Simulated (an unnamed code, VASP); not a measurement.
# Two plane-wave programs on MoS2

```
Mo S
1.0
     1.57655    0.91022    5.99626
    -1.57655    0.91022    5.99626
     0.00000   -1.82045    5.99626
Mo S
1 2
Direct
  0.00008 0.00008 0.00008
  0.24654 0.24654 0.24654
  0.42038 0.42038 0.42038
```

Alike in both runs: functional PBE; dispersion D3(BJ); k mesh 12 × 12 × 12; occupations gaussian, width 0.02 eV; no spin polarisation.

The unnamed code relaxed the structure, and its values are those at the end. VASP's run is a single point on that final structure, the one shown.

|  | VASP | unnamed code |
| --- | --- | --- |
| version | VASP 6.6.1 | unnamed code |
| potentials or method | VASP PAW PBE potentials, release 64 (Mo_sv, S) | scalar-relativistic, plane waves, PAW |
| plane-wave cutoff (eV) | 520 | 420 |
| valence electrons in the cell | 26 | 26 |

```csv
,VASP,unnamed code,unnamed code less VASP
gap on the k mesh at the Fermi level (eV),0.81,0.79,-0.017
least direct gap on the mesh (eV),1.77,1.77,-0.004
pressure (GPa),-0.1,0.0,+0.13
rms of the force components (eV/Å),0.007,0.001,-0.0066
```

Cost of the runs:

|  | unnamed code | VASP |
| --- | --- | --- |
| wall time | 110 s | not given |
| run on | 1 thread | 1 core |
| processor | Arm Neoverse V2 | AMD EPYC 9R45 (Zen 5) |
| launch command | `dft run input.yaml --threads 1 --pin off --max-ram 2560MiB --backend cpu --events-out ev --progress --plain --runs-dir out` | `mpirun -np 1 vasp_std > vasp.out` |

Each run was timed once on a host shared with other jobs, which can slow it. The unnamed code's time covers its whole relaxation, of 6 steps. The unnamed code was a development build. These times show the scale of the cost.
